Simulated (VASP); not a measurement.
# C (Fm-3m) in VASP: settings compared, part 2 of 3

VASP 6.6.1. Earlier steps stand in the parts before.

### 3 Electric field gradients, r2SCAN

Contents of POSCAR:

```
C
1.0
    0.0000000000      1.5429626004      1.5429626004
    1.5429626004      0.0000000000      1.5429626004
    1.5429626004      1.5429626004      0.0000000000
C
1
Direct
    0.0000000000      0.0000000000      0.0000000000
```

Contents of INCAR.step1:

```
PREC = Accurate ; ENCUT = 520
ISMEAR = -1 ; SIGMA = 0.03
LREAL = False ; LASPH = True
NELM = 60 ; NBANDS = 8
GGA = PE ; ALGO = Normal
EDIFF = 1E-4 ; LWAVE = True
LCHARG = False
```

Contents of INCAR.step2:

```
PREC = Accurate ; ENCUT = 520
EDIFF = 1E-8 ; ISMEAR = -1
SIGMA = 0.03 ; LREAL = False
LASPH = True ; NELM = 60
ALGO = Normal ; ISIF = 2
LWAVE = False ; LCHARG = False
METAGGA = R2SCAN ; LMIXTAU = True
LEFG = True ; NBANDS = 8
ISTART = 1
```

Contents of KPOINTS:

```
regular mesh
0
Gamma
  16 16 16
```

Potentials or basis: VASP PAW PBE potentials, release 64 (C).

Started as:

```bash
> cat potpaw_PBE.64/C/POTCAR > POTCAR
> cp INCAR.step1 INCAR
> mpirun -np 1 vasp_std > vasp.out
> cp INCAR.step2 INCAR
> mpirun -np 1 vasp_std > vasp.out
```

OUTCAR:

```text
PREC = Accurate
   ENCUT = 520
   EDIFF = 1E-8
   ISMEAR = -1
   LREAL = False
   LASPH = True
   NELM = 60
   ISIF = 2
   METAGGA = R2SCAN
   ISTART = 1

 ion  position               nearest neighbor table
   1  0.000  0.000  0.000-

  LATTYP: Found a face centered cubic cell.
 ALAT       =     3.0859252008

  Lattice vectors:

 A1 = (   0.0000000000,   1.5429626004,   1.5429626004)
[... 470 lines left out ...]
    total drift:                               -0.000000      0.000000     -0.000000

  FREE ENERGIE OF THE ION-ELECTRON SYSTEM (eV)
  ---------------------------------------------------
  free  energy   TOTEN  =        -5.1277859309 eV

  energy  without entropy=       -5.1260996328  energy(sigma->0) =       -5.12694278

 Electric field gradients (V/A^2)
---------------------------------------------------------------------
 ion       V_xx      V_yy      V_zz      V_xy      V_xz      V_yz
---------------------------------------------------------------------
   1      -0.000    -0.000    -0.000    -0.000    -0.000    -0.000
---------------------------------------------------------------------

 Electric field gradients after diagonalization (V/A^2)
 (convention: |V_zz| > |V_xx| > |V_yy|)
----------------------------------------------------------------------
 ion       V_xx      V_yy      V_zz     asymmetry (V_yy - V_xx)/ V_zz
----------------------------------------------------------------------
   1       0.000     0.000    -0.000       0.000
----------------------------------------------------------------------

           NMR quadrupolar parameters

 Cq : quadrupolar parameter    Cq=e*Q*V_zz/h
 eta: asymmetry parameters     (V_yy - V_xx)/ V_zz
 Q  : nuclear electric quadrupole moment in mb (millibarn)
----------------------------------------------------------------------
 ion       Cq(MHz)       eta       Q (mb)
----------------------------------------------------------------------
   1      -0.000       0.000       1.000
----------------------------------------------------------------------
```

OUTCAR.step1:

```text
PREC = Accurate
   ENCUT = 520
   ISMEAR = -1
   LREAL = False
   LASPH = True
   NELM = 60
[... 478 lines left out ...]
 POSITION                                       TOTAL-FORCE (eV/Angst)
 -----------------------------------------------------------------------------------
      0.00000      0.00000      0.00000         0.000000      0.000000      0.000000
 -----------------------------------------------------------------------------------
    total drift:                                0.000000      0.000000     -0.000000

  FREE ENERGIE OF THE ION-ELECTRON SYSTEM (eV)
  ---------------------------------------------------
  free  energy   TOTEN  =        -4.6599138832 eV

  energy  without entropy=       -4.6583677550  energy(sigma->0) =       -4.65914082
```

It took 26 s on 1 thread of Intel Xeon Platinum 8259CL at 2.50GHz (Skylake/Cascade Lake), shared host; peak memory 0.11 GiB.

What came out:

| Item | Value |
| --- | --- |
| Free energy | -5.1278 eV |
| Pressure | 2.1 GPa |
| Band gap on the k mesh | zero (band 2 reaches 16.16 eV, above the bottom of band 3 at 3.90 eV) |

Levels at points of the mesh, in eV from the Fermi level:
```csv
k point,band 1,band 2,band 3,band 4,band 5,band 6,band 7
"(0.00, 0.00, 0.00)",-19.89,8.55,8.55,8.55,31.19,31.19,31.19
"(0.50, 0.00, 0.00)",-10.23,-9.03,6.70,6.70,25.72,28.56,28.56
"(0.50, 0.50, 0.00)",-7.15,-6.08,2.41,2.41,15.70,16.95,39.49
```

Caveat: without QUAD_EFG the Cq values of the log hold for a quadrupole moment of 1 mb, not for the nuclei; the PAW data sets were made with another functional, which shifts forces and pressure a little.

### 4 Electric field gradients, PBEsol (functional pbesol, volume scaled by 0.96)

Contents of INCAR:

```
PREC = Accurate ; ENCUT = 520
EDIFF = 1E-8 ; ISMEAR = -1
SIGMA = 0.03 ; LREAL = F
LASPH = T ; NELM = 120
ALGO = Normal ; ISIF = 2
LWAVE = F ; LCHARG = F
GGA = PS ; LEFG = T
NBANDS = 8 ; GGA_COMPAT = F
```

Contents of KPOINTS:

```
Automatic mesh
0
Gamma
  16 16 16
```

Contents of POSCAR:

```
C
1.0
    0.0000000000      1.5221091981      1.5221091981
    1.5221091981      0.0000000000      1.5221091981
    1.5221091981      1.5221091981      0.0000000000
C
1
Direct
    0.0000000000      0.0000000000      0.0000000000
```

Potentials or basis: VASP PAW PBE potentials, release 64 (C).

Started as:

```bash
> cat potpaw_PBE.64/C/POTCAR > POTCAR
> mpirun -np 1 vasp_std > vasp.out
```

OUTCAR:

```text
PREC = Accurate
   ENCUT = 520
   EDIFF = 1E-8
   ISMEAR = -1
   LREAL = F
   LASPH = T
   NELM = 120
   ISIF = 2
   GGA = PS

 ion  position               nearest neighbor table
   1  0.000  0.000  0.000-

  LATTYP: Found a face centered cubic cell.
 ALAT       =     3.0442183962

  Lattice vectors:

 A1 = (   0.0000000000,   1.5221091981,   1.5221091981)
 A2 = (   1.5221091981,   0.0000000000,   1.5221091981)
 A3 = (   1.5221091981,   1.5221091981,   0.0000000000)

Analysis of symmetry for initial positions (statically):
=====================================================================
 Subroutine PRICEL returns:
 Original cell was already a primitive cell.

 Routine SETGRP: Setting up the symmetry group for a
 face centered cubic supercell.

 Subroutine GETGRP returns: Found 48 space group operations
 (whereof 48 operations were pure point group operations)
 out of a pool of 48 trial point group operations.

The static configuration has the point symmetry O_h .

Analysis of symmetry for dynamics (positions and initial velocities):
=====================================================================
 Subroutine PRICEL returns:
 Original cell was already a primitive cell.

 Routine SETGRP: Setting up the symmetry group for a
 face centered cubic supercell.

 Subroutine GETGRP returns: Found 48 space group operations
 (whereof 48 operations were pure point group operations)
 out of a pool of 48 trial point group operations.

The dynamic configuration has the point symmetry O_h .

 Subroutine INISYM returns: Found 48 space group operations
 (whereof 48 operations are pure point group operations),
 and found     1 'primitive' translations

----------------------------------------------------------------------------------------

                                     Primitive cell

  volume of cell :       7.0529

  direct lattice vectors                    reciprocal lattice vectors
     0.000000000  1.522109198  1.522109198    -0.328491544  0.328491544  0.328491544
     1.522109198  0.000000000  1.522109198     0.328491544 -0.328491544  0.328491544
     1.522109198  1.522109198  0.000000000     0.328491544  0.328491544 -0.328491544

  length of vectors
     2.152587471  2.152587471  2.152587471     0.568964043  0.568964043  0.568964043

  position of ions in fractional coordinates (direct lattice)
     0.000000000  0.000000000  0.000000000

  ion indices of the primitive-cell ions
   primitive index   ion index
                 1           1

----------------------------------------------------------------------------------------

 KPOINTS: Automatic mesh

Automatic generation of k-mesh.
 Grid dimensions read from file:
 generate k-points for:   16   16   16

 Generating k-lattice:

  Cartesian coordinates                     Fractional coordinates (reciprocal lattice)
    -0.020530721  0.020530721  0.020530721     0.062500000  0.000000000  0.000000000
[... 59 lines left out ...]
   EDIFF  = 0.1E-07   stopping-criterion for ELM
   LREAL  =      F    real-space projection
   EDIFFG = 0.1E-06   stopping-criterion for IOM
   NSW    =      0    number of steps for IOM
   IBRION =     -1    ionic relax: 0-MD 1-quasi-New 2-CG
   NFREE  =      0    steps in history (QN), initial steepest desc. (CG)
   ISIF   =      2    stress and relaxation
   ISYM   =      2    0-nonsym 1-usesym 2-fastsym
   POTIM  = 0.5000    time-step for ionic-motion
   TEBEG  =    0.0;   TEEND  =   0.0 temperature during run
   PSTRESS=    0.0 pullay stress
   NELECT =       4.0000    total number of electrons
   NUPDOWN=      -1.0000    fix difference up-down
   EMIN   =  10.00;   EMAX   =-10.00  energy-range for DOS
   EFERMI =   0.00;   METHOD = LEGACY
   ISMEAR =    -1;   SIGMA  =   0.03  broadening in eV -4-tet -1-fermi 0-gaus
   EFERMI_NEDOS =   21; number of points for ismear=-14 and -15
   IALGO  =     38    algorithm
   IMIX   =      4    mixing-type and parameters
     AMIX     =   0.40;   BMIX     =  1.00
     AMIX_MAG =   1.60;   BMIX_MAG =  1.00
  volume/ion in A,a.u.               =       7.05        47.60
  Fermi-wavevector in a.u.,A,eV,Ry     =   1.355103  2.560774 24.984440  1.836305
  Thomas-Fermi vector in A             =   2.482219
   LORBIT       =      0    0 simple, 1 ext, 2 COOP (PROOUT), +10 PAW based schemes
   GGA     = PS    functional components
   LHFCALC =     F    Hartree Fock is set to
   AEXX    =    0.0000 exact exchange contribution
   IVDW    =     0    specifies the selected vdW correction
   LEPSILON=     F    determine dielectric tensor
   LRPA    =     F    only Hartree local field effects (RPA)
 non-spin polarized calculation
  energy-cutoff  :      520.00
  volume of cell :        7.05
 maximum number of plane-waves:       200
   NGX =  9   NGY =  9   NGZ =  9

 number of electron       4.0000000 magnetization

 Free energy of the ion-electron system (eV)
  ---------------------------------------------------
  ext. energy  EPLUGINS =         0.00000000
  ---------------------------------------------------
  free energy    TOTEN  =        -5.18216730 eV

  energy without entropy =       -5.18059840  energy(sigma->0) =       -5.18138285

 E-fermi :   8.1323     XC(G=0): -12.9605

 val. band max:        8.0942326763   @ k =  -0.4375   0.4375   0.0000
 cond. band min:       8.1502862449   @ k =  -0.3750   0.2500   0.0000
 fundamental gap:      0.0560535686
 Fermi energy:         8.1323334663

 k-point     1 :       0.0000    0.0000    0.0000
  band No.  band energies     occupation
      1     -11.1749      2.00000
      2      16.3853      0.00000
      3      16.3853      0.00000
      4      16.3853      0.00000
      5      38.4711      0.00000
      6      38.4711      0.00000
      7      38.4711      0.00000
      8      40.0396      0.00000
[... 243 lines left out ...]
 k-point    24 :      -0.0625    0.0625    0.0000
  band No.  band energies     occupation
      1     -10.7493      2.00000
      2      15.3682      0.00000
      3      15.7011      0.00000
      4      16.3608      0.00000
      5      35.5971      0.00000
      6      38.9703      0.00000
      7      39.2048      0.00000
      8      39.7554      0.00000

 [... further k-points ...]
[... 5 lines left out ...]
  --------------------------------------------------------------------------------------
  -------------------------------------------------------------------------------------
  Total        0.0020110      0.0020110      0.0020110      0.0000000      0.0000000     -0.0000000
  in kB        0.4568346      0.4568346      0.4568346      0.0000000      0.0000000     -0.0000000
  external PRESSURE =       0.4568346 kB  Pullay stress =       0.0000000 kB

 VOLUME and BASIS-vectors are now :
 -----------------------------------------------------------------------------
  energy-cutoff  :      520.00
  volume of cell :        7.05
      direct lattice vectors                 reciprocal lattice vectors
     0.000000000  1.522109198  1.522109198    -0.328491544  0.328491544  0.328491544
     1.522109198  0.000000000  1.522109198     0.328491544 -0.328491544  0.328491544
     1.522109198  1.522109198  0.000000000     0.328491544  0.328491544 -0.328491544

 POSITION                                       TOTAL-FORCE (eV/Angst)
 -----------------------------------------------------------------------------------
      0.00000      0.00000      0.00000         0.000000      0.000000     -0.000000
 -----------------------------------------------------------------------------------
    total drift:                                0.000000      0.000000     -0.000000

  FREE ENERGIE OF THE ION-ELECTRON SYSTEM (eV)
  ---------------------------------------------------
  free  energy   TOTEN  =        -5.1821673034 eV

  energy  without entropy=       -5.1805983986  energy(sigma->0) =       -5.18138285

 Electric field gradients (V/A^2)
---------------------------------------------------------------------
 ion       V_xx      V_yy      V_zz      V_xy      V_xz      V_yz
---------------------------------------------------------------------
   1      -0.000    -0.000    -0.000    -0.000    -0.000    -0.000
---------------------------------------------------------------------

 Electric field gradients after diagonalization (V/A^2)
 (convention: |V_zz| > |V_xx| > |V_yy|)
----------------------------------------------------------------------
 ion       V_xx      V_yy      V_zz     asymmetry (V_yy - V_xx)/ V_zz
----------------------------------------------------------------------
   1       0.000     0.000    -0.000       0.000
----------------------------------------------------------------------

           NMR quadrupolar parameters

 Cq : quadrupolar parameter    Cq=e*Q*V_zz/h
 eta: asymmetry parameters     (V_yy - V_xx)/ V_zz
 Q  : nuclear electric quadrupole moment in mb (millibarn)
----------------------------------------------------------------------
 ion       Cq(MHz)       eta       Q (mb)
----------------------------------------------------------------------
   1      -0.000       0.000       1.000
----------------------------------------------------------------------
```

Run time: 3.5 s. Hardware: 1 thread of AMD EPYC 9R45 (Zen 5), shared host; peak memory 0.08 GiB.

What came out:

```yaml
Free_energy: -5.1822 eV
Pressure: 0.0 GPa
Band_gap_on_the_k_mesh: zero (band 2 reaches 16.39 eV, above the bottom of band 3 at 4.37 eV)
```

Caveat: without QUAD_EFG the Cq values of the log hold for a quadrupole moment of 1 mb, not for the nuclei; the PAW data sets were made with another functional, which shifts forces and pressure a little.

[end of part 2 of 3]
